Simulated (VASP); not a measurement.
# Ba2VReO6 (Fm-3m) in VASP: single point with r2SCAN

Aim: the single point of Ba2VReO6 with r2SCAN.

All numbers are computed with VASP 6.6.1; they aren't measurements. Logs are shortened: lines on timing, memory, paths and dates and some standing lists are left out, and cuts for length are marked.

## (1) The cell of the first run

It takes space group Fm-3m (No. 225, cubic). Conventional cell: a = 8.158 Å, b = 8.158 Å, c = 8.158 Å, α = 90.00°, β = 90.00°, γ = 90.00°. Within 2.7 Å of Re (site symmetry m-3m) lie 6 O at 2.04 Å. Within 2.7 Å of V (site symmetry m-3m) lie 6 O at 2.04 Å. O (site symmetry 4mm) has 1 Re at 2.04 Å and 1 V at 2.04 Å within 2.7 Å. Ba (site symmetry -43m) has 12 O at 2.88 Å and 4 Re at 3.53 Å and 4 V at 3.53 Å within 3.8 Å.

## (2) Single point, r2SCAN

Contents of POSCAR:

```
Ba2VReO6
1.0
    0.0000000000      4.0787620000      4.0787620000
    4.0787620000      0.0000000000      4.0787620000
    4.0787620000      4.0787620000      0.0000000000
Re V O Ba
1 1 6 2
Direct
    0.0000000000      0.0000000000      0.0000000000
    0.5000000000      0.5000000000      0.5000000000
    0.7500000000      0.2500000000      0.2500000000
    0.2500000000      0.7500000000      0.2500000000
    0.2500000000      0.7500000000      0.7500000000
    0.7500000000      0.2500000000      0.7500000000
    0.2500000000      0.2500000000      0.7500000000
    0.7500000000      0.7500000000      0.2500000000
    0.2500000000      0.2500000000      0.2500000000
    0.7500000000      0.7500000000      0.7500000000
```

Contents of INCAR.step1:

```
PREC     = Accurate       # precision mode
ENCUT    = 660            # plane-wave cutoff, eV
ISMEAR   = -1             # smearing method
SIGMA    = 0.1            # smearing width, eV
LREAL    = F              # projectors in reciprocal space
LASPH    = T              # aspherical terms in the spheres
NELM     = 120            # most SCF steps
NBANDS   = 53             # bands
GGA      = PE             # functional
ALGO     = Normal         # electronic algorithm
EDIFF    = 1E-5           # SCF threshold, eV
LWAVE    = T              # write WAVECAR
LCHARG   = F              # write CHGCAR
GGA_COMPAT= F
```

Contents of INCAR.step2:

```
PREC     = Accurate       # precision mode
ENCUT    = 660            # plane-wave cutoff, eV
EDIFF    = 1E-6           # SCF threshold, eV
ISMEAR   = -1             # smearing method
SIGMA    = 0.1            # smearing width, eV
LREAL    = F              # projectors in reciprocal space
LASPH    = T              # aspherical terms in the spheres
NELM     = 120            # most SCF steps
ALGO     = Normal         # electronic algorithm
ISIF     = 2              # what is computed and relaxed
LWAVE    = F              # write WAVECAR
LCHARG   = T              # write CHGCAR
METAGGA  = R2SCAN         # meta-GGA
LMIXTAU  = T            
LELF     = T              # ELF
LVHAR    = T            
NBANDS   = 53             # bands
ISTART   = 1            
GGA_COMPAT= F
```

Contents of KPOINTS:

```
Automatic mesh
0
Gamma
  4 4 4
```

Potentials or basis: VASP PAW PBE potentials, release 64 (Re_sv_GW, V_sv, O, Ba_sv).

The run is started by

```console
$ cat potpaw_PBE.64/Re_sv_GW/POTCAR potpaw_PBE.64/V_sv/POTCAR potpaw_PBE.64/O/POTCAR potpaw_PBE.64/Ba_sv/POTCAR > POTCAR
$ cp INCAR.step1 INCAR
$ mpirun -np 1 vasp_std > vasp.out
$ cp INCAR.step2 INCAR
$ mpirun -np 1 vasp_std > vasp.out
```

OUTCAR:

```text
PREC = Accurate
   ENCUT = 660
   EDIFF = 1E-6
   ISMEAR = -1
   LREAL = F
   LASPH = T
   NELM = 120
   ISIF = 2
   METAGGA = R2SCAN
   ISTART = 1

 ion  position               nearest neighbor table
   1  0.000  0.000  0.000-   3 2.04   4 2.04   5 2.04   6 2.04   7 2.04   8 2.04  10 3.53  10 3.53
                            10 3.53   9 3.53   9 3.53   9 3.53  10 3.53   9 3.53
   2  0.500  0.500  0.500-   3 2.04   4 2.04   5 2.04   6 2.04   7 2.04   8 2.04   9 3.53   9 3.53
                             9 3.53  10 3.53  10 3.53  10 3.53  10 3.53   9 3.53
   3  0.750  0.250  0.250-   1 2.04   2 2.04   9 2.88  10 2.88  10 2.88   9 2.88
   4  0.250  0.750  0.250-   1 2.04   2 2.04   9 2.88  10 2.88   9 2.88  10 2.88
   5  0.250  0.750  0.750-   1 2.04   2 2.04  10 2.88   9 2.88   9 2.88  10 2.88
   6  0.750  0.250  0.750-   1 2.04   2 2.04  10 2.88   9 2.88  10 2.88   9 2.88
   7  0.250  0.250  0.750-   1 2.04   2 2.04   9 2.88   9 2.88  10 2.88  10 2.88
   8  0.750  0.750  0.250-   1 2.04   2 2.04  10 2.88  10 2.88   9 2.88   9 2.88
   9  0.250  0.250  0.250-   3 2.88   4 2.88   7 2.88   5 2.88   6 2.88   7 2.88   4 2.88   5 2.88
                             8 2.88   3 2.88   6 2.88   8 2.88   1 3.53   1 3.53   2 3.53   1 3.53
  10  0.750  0.750  0.750-   5 2.88   6 2.88   8 2.88   3 2.88   4 2.88   8 2.88   3 2.88   6 2.88
                             7 2.88   4 2.88   5 2.88   7 2.88   2 3.53   2 3.53   1 3.53   2 3.53

  LATTYP: Found a face centered cubic cell.
 ALAT       =     8.1575240000

  Lattice vectors:

 A1 = (   0.0000000000,   4.0787620000,   4.0787620000)
 A2 = (   4.0787620000,   0.0000000000,   4.0787620000)
 A3 = (   4.0787620000,   4.0787620000,   0.0000000000)

Analysis of symmetry for initial positions (statically):
=====================================================================
 Subroutine PRICEL returns:
 Original cell was already a primitive cell.

 Routine SETGRP: Setting up the symmetry group for a
 face centered cubic supercell.

 Subroutine GETGRP returns: Found 48 space group operations
 (whereof 48 operations were pure point group operations)
 out of a pool of 48 trial point group operations.

The static configuration has the point symmetry O_h .

Analysis of symmetry for dynamics (positions and initial velocities):
=====================================================================
 Subroutine PRICEL returns:
 Original cell was already a primitive cell.

 Routine SETGRP: Setting up the symmetry group for a
 face centered cubic supercell.

[... 111 lines left out ...]
   POTIM  = 0.5000    time-step for ionic-motion
   TEBEG  =    0.0;   TEEND  =   0.0 temperature during run
   PSTRESS=    0.0 pullay stress
   NELECT =      84.0000    total number of electrons
   NUPDOWN=      -1.0000    fix difference up-down
   EMIN   =  10.00;   EMAX   =-10.00  energy-range for DOS
   EFERMI =   0.00;   METHOD = LEGACY
   ISMEAR =    -1;   SIGMA  =   0.10  broadening in eV -4-tet -1-fermi 0-gaus
   EFERMI_NEDOS =   21; number of points for ismear=-14 and -15
   IALGO  =     38    algorithm
   IMIX   =      4    mixing-type and parameters
     AMIX     =   0.40;   BMIX     =  1.00
     AMIX_MAG =   1.60;   BMIX_MAG =  1.00
  volume/ion in A,a.u.               =      13.57        91.58
  Fermi-wavevector in a.u.,A,eV,Ry     =   1.395178  2.636504 26.484028  1.946521
  Thomas-Fermi vector in A             =   2.518655
   LORBIT       =      0    0 simple, 1 ext, 2 COOP (PROOUT), +10 PAW based schemes
   METAGGA = R2SCAN    functional components
   LHFCALC =     F    Hartree Fock is set to
   AEXX    =    0.0000 exact exchange contribution
   IVDW    =     0    specifies the selected vdW correction
   LEPSILON=     F    determine dielectric tensor
   LRPA    =     F    only Hartree local field effects (RPA)
 non-spin polarized calculation
  energy-cutoff  :      660.00
  volume of cell :      135.71
 maximum number of plane-waves:      5238
   NGX = 25   NGY = 25   NGZ = 25

 number of electron      83.9999992 magnetization

 Free energy of the ion-electron system (eV)
  ---------------------------------------------------
  ext. energy  EPLUGINS =         0.00000000
  ---------------------------------------------------
  free energy    TOTEN  =      -182.63312480 eV

  energy without entropy =     -182.46849755  energy(sigma->0) =     -182.55081118

 E-fermi :   5.9228     XC(G=0): -11.8647

 val. band max:        5.8902454492   @ k =   0.5000   0.0000   0.0000
 cond. band min:       5.9644238482   @ k =   0.5000   0.0000   0.0000
 fundamental gap:      0.0741783990
 Fermi energy:         5.9228317651

 k-point     1 :       0.0000    0.0000    0.0000
  band No.  band energies     occupation
      1     -78.2010      2.00000
      2     -62.5847      2.00000
      3     -39.2627      2.00000
      4     -39.2627      2.00000
      5     -39.2627      2.00000
      6     -35.2647      2.00000
[... 437 lines left out ...]
     52      11.1995      0.00000
     53      12.0300      0.00000

------------------------ aborting loop because EDIFF is reached ----------------------------------------

  FORCE on cell =-STRESS in cart. coord.  units (eV):
  Direction    XX          YY          ZZ          XY          YZ          ZX
  --------------------------------------------------------------------------------------
  -------------------------------------------------------------------------------------
  Total       -9.9825954     -9.9825954     -9.9825954     -0.0000000     -0.0000000      0.0000000
  in kB     -117.8525440   -117.8525440   -117.8525440     -0.0000000     -0.0000000      0.0000000
  external PRESSURE =    -117.8525440 kB  Pullay stress =       0.0000000 kB

 VOLUME and BASIS-vectors are now :
 -----------------------------------------------------------------------------
  energy-cutoff  :      660.00
  volume of cell :      135.71
      direct lattice vectors                 reciprocal lattice vectors
     0.000000000  4.078762000  4.078762000    -0.122586216  0.122586216  0.122586216
     4.078762000  0.000000000  4.078762000     0.122586216 -0.122586216  0.122586216
     4.078762000  4.078762000  0.000000000     0.122586216  0.122586216 -0.122586216

 POSITION                                       TOTAL-FORCE (eV/Angst)
 -----------------------------------------------------------------------------------
      0.00000      0.00000      0.00000         0.000000     -0.000000     -0.000000
      4.07876      4.07876      4.07876         0.000000     -0.000000     -0.000000
      2.03938      4.07876      4.07876        -0.211633     -0.000000     -0.000000
      4.07876      2.03938      4.07876         0.000000     -0.211633     -0.000000
      6.11814      4.07876      4.07876         0.211633     -0.000000     -0.000000
      4.07876      6.11814      4.07876         0.000000      0.211633     -0.000000
      4.07876      4.07876      2.03938         0.000000     -0.000000     -0.211633
      4.07876      4.07876      6.11814         0.000000     -0.000000      0.211633
      2.03938      2.03938      2.03938         0.000000      0.000000      0.000000
      6.11814      6.11814      6.11814        -0.000000      0.000000     -0.000000
 -----------------------------------------------------------------------------------
    total drift:                                0.000000     -0.000000     -0.000000

  FREE ENERGIE OF THE ION-ELECTRON SYSTEM (eV)
  ---------------------------------------------------
  free  energy   TOTEN  =      -182.6331247993 eV

  energy  without entropy=     -182.4684975515  energy(sigma->0) =     -182.55081118
```

OSZICAR.step1:

```text
N       E                     dE             d eps       ncg     rms          rms(c)
DAV:   1     0.943614022360E+03    0.94361E+03   -0.53261E+04   848   0.191E+03
DAV:   2    -0.233048114018E+02   -0.96692E+03   -0.93920E+03  1021   0.458E+02
DAV:   3    -0.982004560986E+02   -0.74896E+02   -0.73938E+02  1055   0.139E+02
[... 11 lines left out ...]
DAV:  15    -0.800215219519E+02    0.27953E-02   -0.10039E-02   984   0.247E-01    0.463E-01
DAV:  16    -0.800212920622E+02    0.22989E-03   -0.74280E-03  1134   0.182E-01    0.578E-01
DAV:  17    -0.800211494088E+02    0.14265E-03   -0.39833E-04   931   0.503E-02    0.417E-01
DAV:  18    -0.800211419262E+02    0.74826E-05   -0.84412E-04   926   0.582E-02    0.130E-01
DAV:  19    -0.800211332613E+02    0.86649E-05   -0.10730E-05   553   0.154E-02
   1 F= -.80021133E+02 E0= -.79938233E+02  d E =-.165801E+00
```

Wall time 5.7 min (1 thread of Intel Xeon 6975P-C (Granite Rapids), shared host); peak memory 0.4 GiB.

Results:

```yaml
Free_energy: -182.6331 eV
Pressure: -11.8 GPa
Band_gap_on_the_k_mesh: zero (bands 42 and 43 overlap by 1.91 eV)
```

Caveat: the cell stands under tension; the PAW data sets were made with another functional, which shifts forces and pressure a little; spin-orbit coupling is left out, which moves the levels of the heavy elements; the run has no spin polarisation; semilocal functionals often make such compounds metallic where correlation or magnetic order opens a gap, which also shifts bond lengths. With open d or f shells a metallic result of r2SCAN can be an artefact of self-interaction; +U or a hybrid may open a gap.
